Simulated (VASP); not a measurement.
MoRu:

```xyz
2
Lattice="2.7774 0.0000 0.0000 -1.3887 2.4053 0.0000 0.0000 0.0000 4.4637" Properties=species:S:1:pos:R:3 pbc="T T T"
Mo    1.3887    0.8018    0.0000
Ru    0.0000    1.6035    2.2319
```

- Program: VASP 6.6.1
- Task: relaxation of cell and atoms
- Functional: PBEsol
- Potentials or basis: VASP PAW PBE potentials, release 64 (Mo_sv, Ru_pv)
- Cutoff: 500 eV
- k mesh: 10 × 10 × 5, shifted
- Occupations: fermi-dirac, width 0.05 eV
- Spin: no spin polarisation

At the start: pressure -11.3 GPa; volume 14.91 Å³/atom.

Q: Where does the relaxation end?

A: Over 9 steps the energy falls by 21.9 meV/atom and the volume is 14.31 Å³/atom (-4.0 %); space group P-6m2 (No. 187, to 0.1 Å) before and after.

The path:
```
step  energy change (eV)  largest force (eV/Å)  pressure (GPa)  volume (Å³)
   1              0.0000                0.0000          -11.28        29.82
   2              0.3489                0.0000           44.89        25.52
   3             -0.0436                0.0000           -0.57        28.68
   4             -0.0437                0.0000           -0.09        28.63
   5             -0.0437                0.0000            0.16        28.61
   6             -0.0437                0.0000           -0.39        28.66
   7             -0.0437                0.0000           -0.10        28.63
   8             -0.0437                0.0000            0.08        28.62
   9             -0.0437                0.0000            0.00        28.63
```

Final structure:
```
Mo Ru
1.0
     2.73898    0.00000    0.00000
    -1.36949    2.37202    0.00000
     0.00000    0.00000    4.40596
Mo Ru
1 1
Cartesian
  1.3695 0.7907 4.4060
  0.0000 1.5813 2.2030
```

Caveat: the PAW data sets were made with another functional, which shifts forces and pressure a little.

Run time: the PBEsol cell relaxation behind this (2 atoms in its input) took 20 min (wall time) on one MPI rank of virtual AMD Turin. Launch command: `mpirun -np 1 vasp_std > vasp.out`. The host was shared, so the time is rough.
